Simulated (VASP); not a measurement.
A run of VASP 6.6.1 is set up as follows.

Contents of INCAR:

```
ALGO     = Normal         # electronic algorithm
EDIFF    = 1E-6           # SCF threshold, eV
ENCUT    = 500            # plane-wave cutoff, eV
GGA      = PS             # functional
GGA_COMPAT= F            
ISIF     = 2              # what is computed and relaxed
ISMEAR   = -1             # smearing method
LASPH    = T              # aspherical terms in the spheres
LCHARG   = F              # write CHGCAR
LREAL    = F              # projectors in reciprocal space
LWAVE    = F              # write WAVECAR
NBANDS   = 21             # bands
NELM     = 120            # most SCF steps
PREC     = Accurate       # precision mode
SIGMA    = 0.02           # smearing width, eV
```

Contents of KPOINTS:

```
k-points
0
Gamma
  9 9 6
```

File POSCAR:

```
ZrH
1.0
    3.2427916985      0.0000000000      0.0000000000
    0.0000000000      3.2427916985      0.0000000000
    0.0000000000      0.0000000000      5.0469600000
Zr H
2 2
Direct
    0.0000000000      0.5000000000      0.0000000000
    0.5000000000      0.0000000000      0.5000000000
    0.0000000000      0.0000000000      0.7500000000
    0.0000000000      0.0000000000      0.2500000000
```

Potentials or basis: VASP PAW PBE potentials, release 64 (Zr_sv, H).

Command:

```console
$ cat potpaw_PBE.64/Zr_sv/POTCAR potpaw_PBE.64/H/POTCAR > POTCAR
$ mpirun -np 1 vasp_std > vasp.out
```

Question: Predict the band gap on the k mesh.

Answer: Zero (bands 13 and 14 overlap by 0.92 eV).

Question: Predict the pressure.

Answer: -4.9 GPa.

Stress tensor (GPa, compression positive):
```
-4.93  0.00  0.00
 0.00 -4.93  0.00
 0.00  0.00 -4.77
```

Caveat: the cell differs from its parent crystal (zz strain of +2 %); the cell stands under tension; the PAW data sets were made with another functional, which shifts forces and pressure a little.

Timing: the PBEsol single point behind this (4 atoms in its input) took 48 s of wall time on one MPI rank of Intel Xeon 8481C. The host was shared, so the time is rough.
